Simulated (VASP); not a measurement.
Write the native input for VASP 6.6.1 that does the following.

```yaml
Task: relaxation of cell and atoms
Functional: PBE
Potentials_or_basis: VASP PAW PBE potentials, release 64 (Si, Br)
Cutoff: 500 eV
k_mesh: 18 × 18 × 18
Occupations: gaussian, width 0.1 eV
Spin: no spin polarisation
Dipole_correction: no
Further_INCAR_settings: ALGO = Normal; EDIFF = 1e-07; IBRION = 2; EDIFFG = -0.01; NSW = 100; ISIF = 3
```

The structure of Si3Br lies in POSCAR:

```
Si3Br
1.0
   -1.8347499421      1.8347499421      6.2238379492
    1.8347499421     -1.8347499421      6.2238379492
    1.8347499421      1.8347499421     -6.2238379492
Si Br
3 1
Direct
    0.5000000000      0.5000000000      0.0000000000
    0.7500000000      0.2500000000      0.5000000000
    0.2500000000      0.7500000000      0.5000000000
    0.0000000000      0.0000000000      0.0000000000
```

The cell was generated, and may not be a known phase.

One way to write it, as run:

INCAR

```
PREC = Accurate
ENCUT = 500
EDIFF = 1E-7
ISMEAR = 0
SIGMA = 0.1
LREAL = False
LASPH = True
NELM = 120
ALGO = Normal
ISIF = 3
LWAVE = False
LCHARG = False
GGA = PE
IBRION = 2
NSW = 100
EDIFFG = -0.01
GGA_COMPAT = False
NELMIN = 4
```

KPOINTS

```
Automatic mesh
0
Gamma
  18 18 18
```

Potentials or basis: VASP PAW PBE potentials, release 64 (Si, Br).

The run is started by

```console
$ cat potpaw_PBE.64/Si/POTCAR potpaw_PBE.64/Br/POTCAR > POTCAR
$ mpirun -np 1 vasp_std > vasp.out
```

It gave:

* Pressure after relaxing: 0.0 GPa
* Band gap on the k mesh: zero (an odd number of electrons rules out a gap without spin polarisation)

Caveat: an odd number of electrons without spin polarisation forces a metal; a magnetic or distorted state may lie lower.

Wall time 13 min on 1 thread of Intel(R) Xeon(R) 6975P-C (Granite Rapids), on a shared host, peak memory 0.71 GiB.
